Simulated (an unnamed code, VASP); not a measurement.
**One calculation of AlCo, two programs**

```xyz
6
Lattice="0.0000 -2.8226 0.0000 0.0000 0.0000 -2.8226 11.4678 0.0000 0.0000" Properties=species:S:1:pos:R:3 pbc="T T T"
Al    2.1168   -2.8226   -2.8226
Al    4.9394   -2.8226   -2.8226
Al    7.7620   -2.8226   -2.8226
Co    0.7055   -1.4113   -1.4113
Co    3.5281   -1.4113   -1.4113
Co    6.3507   -1.4113   -1.4113
```

Alike in both runs: task single point; functional PBEsol; k mesh 21 × 21 × 7; occupations gaussian, width 0.15 eV; no spin polarisation.

```csv
,VASP,unnamed code
version,VASP 6.6.1,unnamed code
potentials or method,"VASP PAW PBE potentials, release 64 (Al, Co)","scalar-relativistic, plane waves, PAW"
plane-wave cutoff (eV),520,420
valence electrons in the cell,36,60
```

```tsv
	VASP	unnamed code	unnamed code less VASP
gap on the k mesh at the Fermi level (eV)	none	none	-
pressure (GPa)	-4.8	-5.0	-0.15
traceless stress, the component that is largest in VASP (GPa)	1.32	1.37	+0.049
rms of the force components (eV/Å)	0.295	0.300	+0.0050
```

VASP's potentials were made for PBE, not for PBEsol. Atom by atom the forces differ by 0.005 eV/Å (rms over components). A gap of «none» marks a metal or a gap that the smearing closes. With one functional, cell and mesh, what is left measures potentials, basis and numerics. VASP's potentials hold 36 valence electrons a cell and the unnamed code's 60, so a difference there can come from the potentials and not from the codes.

Cost of the runs:

- unnamed code: 80 s of wall time on 2 threads of an Arm Neoverse N1, started by `dft run input.yaml --threads 2 --pin off --max-ram 5120MiB --backend cpu --events-out ev --progress --plain --runs-dir out`.

Each time is that of a single run on a shared host, so it is rough. A time includes anything else that the run computed. The unnamed code was a development build.
